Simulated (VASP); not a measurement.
# CoO (rocksalt type) (Fm-3m) in VASP: a series of runs, part 2 of 2

VASP 6.6.1.

**3. Relaxation of cell and atoms, PBE, collinear spin, ferromagnetic start**

This run uses another cell than the first one, of 11.12 Å³/atom, 1.117 times its volume.

The input, INCAR:

```
ALGO = Normal
EDIFF = 1E-6
EDIFFG = -0.005
ENCUT = 600
GGA = PE
IBRION = 2
ISIF = 3
ISMEAR = -1
ISPIN = 2
LASPH = True
LCHARG = False
LMAXMIX = 4
LORBIT = 11
LREAL = False
LWAVE = False
MAGMOM = 2 0
NELM = 150
NSW = 100
PREC = Accurate
SIGMA = 0.08
```

The input, KPOINTS:

```
k-points
0
Gamma
  13 13 13
```

The input, POSCAR:

```
CoO
1.0
    0.0000000000      2.2322827293      2.2322827293
    2.2322827293      0.0000000000      2.2322827293
    2.2322827293      2.2322827293      0.0000000000
Co O
1 1
Direct
    0.0000000000      0.0000000000      0.0000000000
    0.5000000000      0.5000000000      0.5000000000
```

Potentials or basis: VASP PAW PBE potentials, release 64 (Co, O).

Started as:

```bash
> cat potpaw_PBE.64/Co/POTCAR potpaw_PBE.64/O/POTCAR > POTCAR
> mpirun -np 1 vasp_std > vasp.out
```

OUTCAR:

```text
EDIFF = 1E-6
   EDIFFG = -0.005
   ENCUT = 600
   GGA = PE
   IBRION = 2
   ISIF = 3
   ISMEAR = -1
   ISPIN = 2
   LASPH = True
   LORBIT = 11
   LREAL = False
   NELM = 150
   NSW = 100
   PREC = Accurate

 ion  position               nearest neighbor table
   1  0.000  0.000  0.000-   2 2.23   2 2.23   2 2.23   2 2.23   2 2.23   2 2.23
   2  0.500  0.500  0.500-   1 2.23   1 2.23   1 2.23   1 2.23   1 2.23   1 2.23

  LATTYP: Found a face centered cubic cell.
 ALAT       =     4.4645654586

  Lattice vectors:

 A1 = (   0.0000000000,   2.2322827293,   2.2322827293)
 A2 = (   2.2322827293,   0.0000000000,   2.2322827293)
 A3 = (   2.2322827293,   2.2322827293,   0.0000000000)

Analysis of symmetry for initial positions (statically):
=====================================================================
 Subroutine PRICEL returns:
 Original cell was already a primitive cell.

 Routine SETGRP: Setting up the symmetry group for a
 face centered cubic supercell.

 Subroutine GETGRP returns: Found 48 space group operations
 (whereof 48 operations were pure point group operations)
 out of a pool of 48 trial point group operations.

The static configuration has the point symmetry O_h .

Analysis of symmetry for dynamics (positions and initial velocities):
=====================================================================
 Subroutine PRICEL returns:
 Original cell was already a primitive cell.

 Routine SETGRP: Setting up the symmetry group for a
 face centered cubic supercell.

 Subroutine GETGRP returns: Found 48 space group operations
 (whereof 48 operations were pure point group operations)
 out of a pool of 48 trial point group operations.

The dynamic configuration has the point symmetry O_h .

Analysis of structural, dynamic, and magnetic symmetry:
=====================================================================
 Subroutine PRICEL returns:
 Original cell was already a primitive cell.

 Routine SETGRP: Setting up the symmetry group for a
 face centered cubic supercell.

 Subroutine GETGRP returns: Found 48 space group operations
 (whereof 48 operations were pure point group operations)
 out of a pool of 48 trial point group operations.

The overall configuration has the point symmetry O_h .

 Subroutine INISYM returns: Found 48 space group operations
 (whereof 48 operations are pure point group operations),
 and found     1 'primitive' translations

----------------------------------------------------------------------------------------

                                     Primitive cell

  volume of cell :      22.2473

  direct lattice vectors                    reciprocal lattice vectors
     0.000000000  2.232282729  2.232282729    -0.223985964  0.223985964  0.223985964
     2.232282729  0.000000000  2.232282729     0.223985964 -0.223985964  0.223985964
     2.232282729  2.232282729  0.000000000     0.223985964  0.223985964 -0.223985964

  length of vectors
     3.156924511  3.156924511  3.156924511     0.387955071  0.387955071  0.387955071

  position of ions in fractional coordinates (direct lattice)
     0.000000000  0.000000000  0.000000000
     0.500000000  0.500000000  0.500000000

  ion indices of the primitive-cell ions
   primitive index   ion index
                 1           1
                 2           2

[... 86 lines left out ...]
   ISMEAR =    -1;   SIGMA  =   0.08  broadening in eV -4-tet -1-fermi 0-gaus
   EFERMI_NEDOS =   21; number of points for ismear=-14 and -15
   IALGO  =     38    algorithm
   IMIX   =      4    mixing-type and parameters
     AMIX     =   0.40;   BMIX     =  1.00
     AMIX_MAG =   1.60;   BMIX_MAG =  1.00
  volume/ion in A,a.u.               =      11.12        75.07
  Fermi-wavevector in a.u.,A,eV,Ry     =   1.435531  2.712761 28.038214  2.060751
  Thomas-Fermi vector in A             =   2.554820
   LORBIT       =     11    0 simple, 1 ext, 2 COOP (PROOUT), +10 PAW based schemes
   GGA     = PE    functional components
   LHFCALC =     F    Hartree Fock is set to
   AEXX    =    0.0000 exact exchange contribution
   IVDW    =     0    specifies the selected vdW correction
   LEPSILON=     F    determine dielectric tensor
   LRPA    =     F    only Hartree local field effects (RPA)
 conjugate gradient relaxation of ions
 spin polarized calculation
  energy-cutoff  :      600.00
  volume of cell :       22.25
 maximum number of plane-waves:       753
 NGX is ok and might be reduce to    28
   NGX = 13   NGY = 13   NGZ = 13

--------------------------------------- Ionic step        1  -------------------------------------------

 number of electron      14.9999997 magnetization       2.9914555

 Free energy of the ion-electron system (eV)
  ---------------------------------------------------
  ext. energy  EPLUGINS =         0.00000000
  ---------------------------------------------------
  free energy    TOTEN  =       -12.87597348 eV

  energy without entropy =      -12.78969385  energy(sigma->0) =      -12.83283366

------------------------ aborting loop because EDIFF is reached ----------------------------------------

  FORCE on cell =-STRESS in cart. coord.  units (eV):
  Direction    XX          YY          ZZ          XY          YZ          ZX
  --------------------------------------------------------------------------------------
  -------------------------------------------------------------------------------------
  Total       -2.7561999     -2.7561999     -2.7561999     -0.0000000     -0.0000000      0.0000000
  in kB     -198.4923182   -198.4923182   -198.4923182     -0.0000000     -0.0000000      0.0000000
  external PRESSURE =    -198.4923182 kB  Pullay stress =       0.0000000 kB
[... 89 lines left out ...]
  FREE ENERGIE OF THE ION-ELECTRON SYSTEM (eV)
  ---------------------------------------------------
  free  energy   TOTEN  =       -13.0998502677 eV

  energy  without entropy=      -13.0168767566  energy(sigma->0) =      -13.05836351

[... ionic steps 4 to 15 ...]

--------------------------------------- Ionic step       16  -------------------------------------------

 number of electron      14.9999998 magnetization       2.8295190

------------------------ aborting loop because EDIFF is reached ----------------------------------------
[... 67 lines left out ...]
--------------------------------------- Ionic step       18  -------------------------------------------

 number of electron      14.9999998 magnetization       2.8292631

 Free energy of the ion-electron system (eV)
  ---------------------------------------------------
  ext. energy  EPLUGINS =         0.00000000
  ---------------------------------------------------
  free energy    TOTEN  =       -13.09989207 eV

  energy without entropy =      -13.01699483  energy(sigma->0) =      -13.05844345

 E-fermi :   8.0892     XC(G=0): -12.4842

 val. band max:        8.0870568774   @ k =  -0.3846   0.3846   0.0000
 cond. band min:       8.0983763305   @ k =   0.3846   0.2308   0.0000
 fundamental gap:      0.0113194532
 Fermi energy:         8.0891593259

 spin component 1

 k-point     1 :       0.0000    0.0000    0.0000
  band No.  band energies     occupation
      1     -12.2194      1.00000
      2       4.8653      1.00000
      3       4.8654      1.00000
      4       4.9180      1.00000
      5       4.9180      1.00000
      6       4.9180      1.00000
      7       5.0587      1.00000
      8       5.0587      1.00000
      9       5.0587      1.00000
     10       9.1701      0.00000
     11      24.9973      0.00000
     12      26.3482      0.00000
[... 333 lines left out ...]
      1     -11.0185      1.00000
      2       0.4490      1.00000
      3       2.0563      1.00000
      4       2.3772      1.00000
      5       5.4669      1.00000
      6       5.8269      1.00000
      7       6.2559      1.00000
      8       7.5108      0.99928
      9       7.5812      0.99826
     10      14.2281      0.00000
     11      17.5762      0.00000
     12      20.3090      0.00000

 [... further k-points ...]

 spin component 2

 k-point     1 :       0.0000    0.0000    0.0000
  band No.  band energies     occupation
      1     -11.7508      1.00000
      2       5.4398      1.00000
      3       5.4398      1.00000
      4       5.4398      1.00000
      5       6.9680      1.00000
      6       6.9681      1.00000
      7       6.9681      1.00000
      8       8.1449      0.33251
      9       8.1451      0.33211
     10       9.6923      0.00000
     11      24.9113      0.00000
     12      26.8302      0.00000
[... 374 lines left out ...]
  FREE ENERGIE OF THE ION-ELECTRON SYSTEM (eV)
  ---------------------------------------------------
  free  energy   TOTEN  =       -13.0998920695 eV

  energy  without entropy=      -13.0169948274  energy(sigma->0) =      -13.05844345

 reached required accuracy - stopping structural energy minimisation

 total charge

# of ion       s       p       d       tot
------------------------------------------
    1        0.297   0.364   7.158   7.819
    2        1.552   3.430   0.000   4.983
--------------------------------------------------
tot          1.850   3.794   7.158  12.802

 magnetization (x)

# of ion       s       p       d       tot
------------------------------------------
    1        0.021   0.018   2.466   2.504
    2        0.029   0.247   0.000   0.276
--------------------------------------------------
tot          0.049   0.265   2.466   2.780
```

OSZICAR:

```text
N       E                     dE             d eps       ncg     rms          rms(c)
DAV:   1     0.949769807999E+02    0.94977E+02   -0.77805E+03  4056   0.154E+03
DAV:   2    -0.721795350037E+01   -0.10219E+03   -0.91068E+02  4236   0.294E+02
DAV:   3    -0.154061537501E+02   -0.81882E+01   -0.78606E+01  4664   0.944E+01
[... 99 lines left out ...]
DAV:   2    -0.130998903257E+02    0.23763E-06   -0.72666E-07  2028   0.184E-02
  17 F= -.13099890E+02 E0= -.13058444E+02  d E =-.187966E-05  mag=     2.8292
       N       E                     dE             d eps       ncg     rms          rms(c)
DAV:   1    -0.130998930154E+02   -0.24521E-05   -0.20057E-05  4116   0.832E-02    0.872E-03
DAV:   2    -0.130998920695E+02    0.94594E-06   -0.29819E-06  3572   0.368E-02
  18 F= -.13099892E+02 E0= -.13058443E+02  d E =-.362343E-05  mag=     2.8288
```

Wall time 9.7 min (1 thread of Intel Xeon Platinum 8375C at 2.90GHz (Ice Lake), shared host); peak memory 0.21 GiB.

Results:

- Free energy: -13.0999 eV
- Relaxed volume: 9.53 Å³/atom
- Relaxed cell: a = 2.999 Å, b = 2.999 Å, c = 2.999 Å, α = 60.00°, β = 60.00°, γ = 60.00°
- Space group after relaxing (to 0.05 Å): Fm-3m (No. 225)
- Energy gained by relaxing: 112.0 meV/atom
- Ionic steps: 18
- Pressure after relaxing: -0.1 GPa
- Net moment: 2.83 μB per cell
- Site moments: Co +2.50; O +0.28 μB
- Valence electrons inside the program's atomic spheres: Co 7.82; O 4.98

Step by step:
```
step  energy change (eV)  largest force (eV/Å)  pressure (GPa)  volume (Å³)
   1              0.0000                0.0000          -19.85        22.25
   2             -0.1986                0.0000            8.72        18.10
   3             -0.2239                0.0000            0.38        19.01
   4             -0.2239                0.0000           -0.11        19.07
   5             -0.2239                0.0000           -0.19        19.07
   6             -0.2239                0.0000           -0.16        19.07
   7             -0.2239                0.0000           -0.15        19.07
   8             -0.2239                0.0000           -0.16        19.07
   9             -0.2239                0.0000           -0.16        19.07
  10             -0.2239                0.0000           -0.16        19.07
  11             -0.2239                0.0000           -0.16        19.07
  12             -0.2239                0.0000           -0.16        19.07
  13             -0.2239                0.0000           -0.16        19.07
  14             -0.2239                0.0000           -0.15        19.07
  15             -0.2239                0.0000           -0.15        19.07
  16             -0.2239                0.0000           -0.14        19.07
  17             -0.2239                0.0000           -0.12        19.07
  18             -0.2239                0.0000           -0.08        19.07
```

Final structure:
```
CELL_PARAMETERS angstrom
0.00000 2.12042 2.12042
2.12042 0.00000 2.12042
2.12042 2.12042 0.00000
ATOMIC_POSITIONS crystal
Co 0.00000 0.00000 0.00000
O 0.50000 0.50000 0.50000
```

Caveat: a cell with one magnetic atom can't hold antiferromagnetic order, which such compounds often take; semilocal functionals often make such compounds metallic where correlation or magnetic order opens a gap, which also shifts bond lengths. With open d or f shells a metallic result of PBE can be an artefact of self-interaction; +U or a hybrid may open a gap.
